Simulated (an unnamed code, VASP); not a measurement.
# One calculation of Be2Se3, two programs

File INCAR:

```
ALGO = Normal ; EDIFF = 1E-6
EDIFFG = -0.04 ; ENCUT = 600
GGA = PE ; IBRION = 2
ISIF = 3 ; ISMEAR = 0
LASPH = True ; LCHARG = False
LREAL = False ; LWAVE = False
NELM = 80 ; NSW = 90
PREC = Accurate ; SIGMA = 0.1
```

File KPOINTS:

```
k-points
0
Gamma
  6 6 6
```

Contents of POSCAR:

```
Be2Se3
1.0
    1.8077952438      1.0437310706      8.3800479692
   -1.8077952438      1.0437310706      8.3800479692
    0.0000000000     -2.0874621412      8.3800479692
Be Se
2 3
Direct
    0.4000000000      0.4000000000      0.4000000000
    0.6000000000      0.6000000000      0.6000000000
    0.0000000000      0.0000000000      0.0000000000
    0.2095000000      0.2095000000      0.2095000000
    0.7905000000      0.7905000000      0.7905000000
```

Input for the unnamed code:

```yaml
crystal:
  lattice:
    - [1.8077952438, 1.0437310706, 8.3800479692]
    - [-1.8077952438, 1.0437310706, 8.3800479692]
    - [0.0, -2.0874621412, 8.3800479692]
  atoms:
    - { symbol: Be, position: [0.4, 0.4, 0.4] }
    - { symbol: Be, position: [0.6, 0.6, 0.6] }
    - { symbol: Se, position: [0.0, 0.0, 0.0] }
    - { symbol: Se, position: [0.2095, 0.2095, 0.2095] }
    - { symbol: Se, position: [0.7905, 0.7905, 0.7905] }
basis:
  ecutwfc: 420
kpoints:
  mp_grid: { grid: [6, 6, 6] }
hamiltonian:
  xc: pbe
scf:
  occupations: { method: gaussian, width: 0.1 }
  lower_state_search: "off"
output:
  forces: true
  stress: true
  eigenvalues: true
relax:
  adjacent_minimum: "off"
  f_tol: 0.04
  max_steps: 70
  cell: { stress_tol: 0.4 }
```

Alike in both runs: task relaxation of cell and atoms; functional PBE; k mesh 6 × 6 × 6; occupations gaussian, width 0.1 eV; no spin polarisation.

|  | VASP | unnamed code |
| --- | --- | --- |
| version | VASP 6.6.1 | unnamed code |
| potentials or method | VASP PAW PBE potentials, release 64 (Be, Se) | scalar-relativistic, plane waves, PAW |
| plane-wave cutoff (eV) | 600 | 420 |
| valence electrons in the cell | 22 | 52 |

VASP gave:

- gap on the k mesh at the Fermi level, each at its own relaxed structure (eV): none
- relaxed volume (Å³/atom): 17.55
- relaxed length of the cell vector where the two differ most in proportion (Å): 8.395

Q: Estimate the unnamed code's values.

A: gap on the k mesh at the Fermi level, each at its own relaxed structure (eV): none; relaxed volume (Å³/atom): 17.36; relaxed length of the cell vector where the two differ most in proportion (Å): 8.323.

A gap of «none» marks a metal or a gap that the smearing closes. VASP's potentials hold 22 valence electrons a cell and the unnamed code's 52, so a difference there can come from the potentials and not from the codes.

Cost of the runs:

- unnamed code: 21 s of wall time on 1 thread of an Intel Xeon 6975P-C (Granite Rapids), started by `dft run input.yaml --threads 1 --pin off --max-ram 2560MiB --backend cpu --events-out ev --progress --plain --runs-dir out`.

Each run was timed once on a host shared with other jobs, which can slow it. The unnamed code's time covers its whole relaxation, of 7 steps. The unnamed code was a development build.
